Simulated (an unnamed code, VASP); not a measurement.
**One calculation of ScAl2P3, two programs**

The input INCAR:

```
SYSTEM = ScAl2P3
PREC     = Accurate       ! precision mode
ENCUT    = 600            ! plane-wave cutoff, eV
EDIFF    = 1E-7           ! SCF threshold, eV
ISMEAR   = 0              ! smearing method
SIGMA    = 0.1            ! smearing width, eV
LREAL    = .FALSE.        ! projectors in reciprocal space
LASPH    = .TRUE.         ! aspherical terms in the spheres
NELM     = 60             ! most SCF steps
ALGO     = Normal         ! electronic algorithm
ISIF     = 3              ! what is computed and relaxed
LWAVE    = .FALSE.        ! write WAVECAR
LCHARG   = .FALSE.        ! write CHGCAR
GGA      = PE             ! functional
IBRION   = 2              ! ionic algorithm
NSW      = 90             ! ionic steps
EDIFFG   = -0.04          ! ionic threshold
```

KPOINTS

```
Automatic mesh
0
G
  6 6 6
  0 0 0
```

The input POSCAR:

```
ScAl2P3
1.0
    2.6432176700      1.5260624300      4.4646509700
   -2.6432176700      1.5260624300      4.4646509700
    0.0000000000     -3.0521248700      4.4646509700
Sc Al P
1 2 3
Direct
    0.5000000000      0.5000000000      0.5000000000
    0.1226730000      0.1226730000      0.1226730000
    0.8773270000      0.8773270000      0.8773270000
    0.5000000000      0.0000000000      0.5000000000
    0.0000000000      0.5000000000      0.5000000000
    0.5000000000      0.5000000000      0.0000000000
```

Input for the unnamed code:

```yaml
crystal:
  lattice:
    - [2.64321767, 1.52606243, 4.46465097]
    - [-2.64321767, 1.52606243, 4.46465097]
    - [0.0, -3.05212487, 4.46465097]
  atoms:
    - { symbol: Sc, position: [0.5, 0.5, 0.5] }
    - { symbol: Al, position: [0.122673, 0.122673, 0.122673] }
    - { symbol: Al, position: [0.877327, 0.877327, 0.877327] }
    - { symbol: P, position: [0.5, 0.0, 0.5] }
    - { symbol: P, position: [0.0, 0.5, 0.5] }
    - { symbol: P, position: [0.5, 0.5, 0.0] }
basis:
  ecutwfc: 420
kpoints:
  mp_grid: { grid: [6, 6, 6] }
hamiltonian:
  xc: pbe
scf:
  occupations: { method: gaussian, width: 0.1 }
  lower_state_search: "off"
output:
  forces: true
  stress: true
  eigenvalues: true
relax:
  adjacent_minimum: "off"
  f_tol: 0.04
  max_steps: 70
  cell: { stress_tol: 0.4 }
```

Change from the starting cell: species swapped into the Er2Fe3Cu type (R-3m, No. 166).

Alike in both runs: task relaxation of cell and atoms; functional PBE; k mesh 6 × 6 × 6; occupations gaussian, width 0.1 eV; no spin polarisation.

```csv
,VASP,unnamed code
version,VASP 6.6.1,unnamed code
potentials or method,"VASP PAW PBE potentials, release 64 (Sc_sv, Al, P)","scalar-relativistic, plane waves, PAW"
plane-wave cutoff (eV),600,420
valence electrons in the cell,32,32
```

|  | VASP | unnamed code | unnamed code less VASP |
| --- | --- | --- | --- |
| gap on the k mesh at the Fermi level, each at its own relaxed structure (eV) | none | none | - |
| relaxed volume (Å³/atom) | 16.98 | 17.03 | +0.056 |
| relaxed length of the cell vector where the two differ most in proportion (Å) | 5.093 | 5.093 | +0.0006 |

A gap of «none» marks a metal or a gap that the smearing closes.

Run times:

- unnamed code: 90 s of wall time on 1 thread of an Intel Xeon at 2.5 GHz (Skylake/Cascade Lake), started by `dft run input.yaml --threads 1 --pin off --max-ram 2560MiB --backend cpu --events-out ev --progress --plain --runs-dir out`.

Each time is that of a single run on a host shared with other jobs, which can slow it. The unnamed code's time covers its whole relaxation, of 7 steps. The unnamed code was a development build. These times show the scale of the cost.
